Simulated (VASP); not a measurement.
# Nb (Im-3m) in VASP: further runs, part 2 of 3

VASP 6.6.1.

### 3 Single point, LDA

Contents of INCAR:

```
PREC     = Accurate       # precision mode
ENCUT    = 520            # plane-wave cutoff, eV
EDIFF    = 1E-7           # SCF threshold, eV
ISMEAR   = -1             # smearing method
SIGMA    = 0.08           # smearing width, eV
LREAL    = False          # projectors in reciprocal space
LASPH    = True           # aspherical terms in the spheres
NELM     = 60             # most SCF steps
ALGO     = Normal         # electronic algorithm
ISIF     = 2              # what is computed and relaxed
LWAVE    = False          # write WAVECAR
LCHARG   = False          # write CHGCAR
NBANDS   = 12             # bands
```

Contents of KPOINTS:

```
regular mesh
0
Gamma
  16 16 16
```

Contents of POSCAR:

```
Nb
1.0
   -1.6549121188      1.6549121188      1.6549121188
    1.6549121188     -1.6549121188      1.6549121188
    1.6549121188      1.6549121188     -1.6549121188
Nb
1
Direct
    0.0000000000      0.0000000000      0.0000000000
```

Potentials or basis: VASP PAW LDA potentials, release 64 (Nb_sv).

Launch:

```bash
> cat potpaw_LDA.64/Nb_sv/POTCAR > POTCAR
> mpirun -np 1 vasp_std > vasp.out
```

OUTCAR:

```text
PREC = Accurate
   ENCUT = 520
   EDIFF = 1E-7
   ISMEAR = -1
   LREAL = False
   LASPH = True
   NELM = 60
   ISIF = 2

 ion  position               nearest neighbor table
   1  0.000  0.000  0.000-

  LATTYP: Found a body centered cubic cell.
 ALAT       =     3.3098242376

  Lattice vectors:

 A1 = (  -1.6549121188,   1.6549121188,   1.6549121188)
 A2 = (   1.6549121188,  -1.6549121188,   1.6549121188)
 A3 = (   1.6549121188,   1.6549121188,  -1.6549121188)

Analysis of symmetry for initial positions (statically):
=====================================================================
 Subroutine PRICEL returns:
 Original cell was already a primitive cell.

 Routine SETGRP: Setting up the symmetry group for a
 body centered cubic supercell.

 Subroutine GETGRP returns: Found 48 space group operations
 (whereof 48 operations were pure point group operations)
 out of a pool of 48 trial point group operations.

The static configuration has the point symmetry O_h .

Analysis of symmetry for dynamics (positions and initial velocities):
=====================================================================
 Subroutine PRICEL returns:
 Original cell was already a primitive cell.

 Routine SETGRP: Setting up the symmetry group for a
 body centered cubic supercell.

 Subroutine GETGRP returns: Found 48 space group operations
 (whereof 48 operations were pure point group operations)
 out of a pool of 48 trial point group operations.

The dynamic configuration has the point symmetry O_h .

 Subroutine INISYM returns: Found 48 space group operations
 (whereof 48 operations are pure point group operations),
 and found     1 'primitive' translations

----------------------------------------------------------------------------------------

                                     Primitive cell

  volume of cell :      18.1295

  direct lattice vectors                    reciprocal lattice vectors
    -1.654912119  1.654912119  1.654912119     0.000000000  0.302130847  0.302130847
     1.654912119 -1.654912119  1.654912119     0.302130847  0.000000000  0.302130847
     1.654912119  1.654912119 -1.654912119     0.302130847  0.302130847  0.000000000

  length of vectors
     2.866391872  2.866391872  2.866391872     0.427277541  0.427277541  0.427277541

  position of ions in fractional coordinates (direct lattice)
     0.000000000  0.000000000  0.000000000

  ion indices of the primitive-cell ions
   primitive index   ion index
                 1           1

----------------------------------------------------------------------------------------

 KPOINTS: regular mesh

Automatic generation of k-mesh.
 Grid dimensions read from file:
 generate k-points for:   16   16   16

 Generating k-lattice:

  Cartesian coordinates                     Fractional coordinates (reciprocal lattice)
     0.000000000  0.018883178  0.018883178     0.062500000  0.000000000  0.000000000
     0.018883178  0.000000000  0.018883178     0.000000000  0.062500000  0.000000000
     0.018883178  0.018883178  0.000000000     0.000000000  0.000000000  0.062500000

  Length of vectors
     0.026704846  0.026704846  0.026704846

  Shift w.r.t. Gamma in fractional coordinates (k-lattice)
     0.000000000  0.000000000  0.000000000

 Subroutine IBZKPT returns following result:
 ===========================================

 Found    145 irreducible k-points:

 Following reciprocal coordinates:
            Coordinates               Weight
  0.000000  0.000000  0.000000      1.000000
  0.062500  0.000000  0.000000     12.000000
  0.125000  0.000000  0.000000     12.000000
  0.187500  0.000000  0.000000     12.000000
  0.250000  0.000000  0.000000     12.000000
  0.312500  0.000000  0.000000     12.000000
[... 16 lines left out ...]
  0.187500  0.187500  0.000000     24.000000
  0.250000  0.187500  0.000000     48.000000
 [... further k-points ...]
   k-points           NKPTS =    145   k-points in BZ     NKDIM =    145   number of bands    NBANDS=     12
   number of dos      NEDOS =    301   number of ions     NIONS =      1
   total plane-waves  NPLWV =  13824
   dimension x,y,z NGX =    24 NGY =   24 NGZ =   24
   dimension x,y,z NGXF=    48 NGYF=   48 NGZF=   48
   ions per type =               1
   NGX,Y,Z   is equivalent  to a cutoff of  13.92, 13.92, 13.92 a.u.
   NGXF,Y,Z  is equivalent  to a cutoff of  27.84, 27.84, 27.84 a.u.
 SYSTEM =  unknown system
   PREC   = accura    normal or accurate (medium, high low for compatibility)
   ISTART =      0    job   : 0-new  1-cont  2-samecut
   ICHARG =      2    charge: 1-file 2-atom 10-const
   ISPIN  =      1    spin polarized calculation?
   LNONCOLLINEAR =      F non collinear calculations
   LSORBIT =      F    spin-orbit coupling
   LASPH  =      T    aspherical Exc in radial PAW
   ENCUT  =  520.0 eV  38.22 Ry    6.18 a.u.   5.33  5.33  5.33*2*pi/ulx,y,z
   NELM   =     60;   NELMIN=  2; NELMDL= -5     # of ELM steps
   EDIFF  = 0.1E-06   stopping-criterion for ELM
   LREAL  =      F    real-space projection
   EDIFFG = 0.1E-05   stopping-criterion for IOM
   NSW    =      0    number of steps for IOM
   IBRION =     -1    ionic relax: 0-MD 1-quasi-New 2-CG
   NFREE  =      0    steps in history (QN), initial steepest desc. (CG)
   ISIF   =      2    stress and relaxation
   ISYM   =      2    0-nonsym 1-usesym 2-fastsym
   POTIM  = 0.5000    time-step for ionic-motion
   TEBEG  =    0.0;   TEEND  =   0.0 temperature during run
   PSTRESS=    0.0 pullay stress
   NELECT =      13.0000    total number of electrons
   NUPDOWN=      -1.0000    fix difference up-down
   EMIN   =  10.00;   EMAX   =-10.00  energy-range for DOS
   EFERMI =   0.00;   METHOD = LEGACY
   ISMEAR =    -1;   SIGMA  =   0.08  broadening in eV -4-tet -1-fermi 0-gaus
   EFERMI_NEDOS =   21; number of points for ismear=-14 and -15
   IALGO  =     38    algorithm
   IMIX   =      4    mixing-type and parameters
     AMIX     =   0.40;   BMIX     =  1.00
     AMIX_MAG =   1.60;   BMIX_MAG =  1.00
  volume/ion in A,a.u.               =      18.13       122.34
  Fermi-wavevector in a.u.,A,eV,Ry     =   1.465304  2.769023 29.213277  2.147115
  Thomas-Fermi vector in A             =   2.581177
   LORBIT       =      0    0 simple, 1 ext, 2 COOP (PROOUT), +10 PAW based schemes
   GGA     = CA    functional components
   LHFCALC =     F    Hartree Fock is set to
   AEXX    =    0.0000 exact exchange contribution
   IVDW    =     0    specifies the selected vdW correction
   LEPSILON=     F    determine dielectric tensor
   LRPA    =     F    only Hartree local field effects (RPA)
 non-spin polarized calculation
  energy-cutoff  :      520.00
  volume of cell :       18.13
 maximum number of plane-waves:       496
 NGX is ok and might be reduce to    24
   NGX = 11   NGY = 11   NGZ = 11

 number of electron      13.0000000 magnetization

 Free energy of the ion-electron system (eV)
  ---------------------------------------------------
  ext. energy  EPLUGINS =         0.00000000
  ---------------------------------------------------
  free energy    TOTEN  =       -11.24091779 eV

  energy without entropy =      -11.21008182  energy(sigma->0) =      -11.22549980

 E-fermi :  10.9073     XC(G=0): -12.6811

 val. band max:       10.9044619555   @ k =  -0.4375   0.5000   0.1875
 cond. band min:      10.9089903242   @ k =   0.3125   0.1875   0.1250
 fundamental gap:      0.0045283687
 Fermi energy:        10.9073146698

 k-point     1 :       0.0000    0.0000    0.0000
  band No.  band energies     occupation
      1     -43.1693      2.00000
      2     -18.6330      2.00000
      3     -18.6330      2.00000
      4     -18.6330      2.00000
      5       4.9866      2.00000
      6      11.2429      0.02971
      7      11.2429      0.02971
      8      11.2429      0.02971
      9      14.1222      0.00000
     10      14.1222      0.00000
     11      25.1228      0.00000
     12      25.1228      0.00000
[... 331 lines left out ...]
 k-point    24 :       0.2500    0.1875    0.0000
  band No.  band energies     occupation
      1     -42.9530      2.00000
      2     -19.6933      2.00000
      3     -19.0706      2.00000
      4     -18.7502      2.00000
      5       8.1879      2.00000
      6       9.6163      2.00000
      7      10.4774      1.99077
      8      13.5633      0.00000
      9      14.8809      0.00000
     10      16.7827      0.00000
     11      23.8711      0.00000
     12      25.5234      0.00000

 [... further k-points ...]

------------------------ aborting loop because EDIFF is reached ----------------------------------------

  FORCE on cell =-STRESS in cart. coord.  units (eV):
  Direction    XX          YY          ZZ          XY          YZ          ZX
  --------------------------------------------------------------------------------------
  -------------------------------------------------------------------------------------
  Total       -1.1288927     -1.1288927     -1.1288927      0.0000000      0.0000000     -0.0000000
  in kB      -99.7650510    -99.7650510    -99.7650510      0.0000000      0.0000000     -0.0000000
  external PRESSURE =     -99.7650510 kB  Pullay stress =       0.0000000 kB

 VOLUME and BASIS-vectors are now :
 -----------------------------------------------------------------------------
  energy-cutoff  :      520.00
  volume of cell :       18.13
      direct lattice vectors                 reciprocal lattice vectors
    -1.654912119  1.654912119  1.654912119     0.000000000  0.302130847  0.302130847
     1.654912119 -1.654912119  1.654912119     0.302130847  0.000000000  0.302130847
     1.654912119  1.654912119 -1.654912119     0.302130847  0.302130847  0.000000000

 POSITION                                       TOTAL-FORCE (eV/Angst)
 -----------------------------------------------------------------------------------
      0.00000      0.00000      0.00000         0.000000     -0.000000      0.000000
 -----------------------------------------------------------------------------------
    total drift:                                0.000000      0.000000      0.000000

  FREE ENERGIE OF THE ION-ELECTRON SYSTEM (eV)
  ---------------------------------------------------
  free  energy   TOTEN  =       -11.2409177890 eV

  energy  without entropy=      -11.2100818155  energy(sigma->0) =      -11.22549980
```

It took 9.6 s on 1 thread of Intel Xeon 6975P-C (Granite Rapids), shared host; peak memory 0.14 GiB.

Results:

* Free energy: -11.2409 eV
* Pressure: -10.0 GPa

### 4 Single point, PBE

Contents of INCAR:

```
SYSTEM = Nb
  ALGO = Normal
  EDIFF = 1E-6
  ENCUT = 520
  GGA = PE
  ISIF = 2
  ISMEAR = -1
  LASPH = .True.
  LCHARG = .False.
  LREAL = .False.
  LWAVE = .False.
  NBANDS = 12
  NELM = 100
  PREC = Accurate
  SIGMA = 0.08
```

Contents of KPOINTS:

```
k-points
0
Gamma
  16 16 16
  0 0 0
```

POSCAR is that of step 3.

Potentials or basis: VASP PAW PBE potentials, release 64 (Nb_sv).

Launch:

```bash
> cat potpaw_PBE.64/Nb_sv/POTCAR > POTCAR
> mpirun -np 1 vasp_std > vasp.out
```

Run time: 9.3 s. Hardware: 1 thread of Intel Xeon 6975P-C (Granite Rapids), shared host; peak memory 0.15 GiB.

The run converged. Its results:

```
Free energy : -10.2329 eV
Pressure    : -0.3 GPa
```

Levels at points of the mesh, in eV from the Fermi level:
```csv
k point,band 4,band 5,band 6,band 7,band 8,band 9
"(0.00, 0.00, 0.00)",-29.70,-5.95,0.36,0.36,0.36,3.25
"(0.50, 0.00, 0.00)",-29.71,-3.71,-1.65,2.24,3.27,3.95
"(0.50, 0.50, 0.50)",-30.61,-3.70,-3.70,5.55,5.55,5.55
```

(Continued in part 3 of 3.)
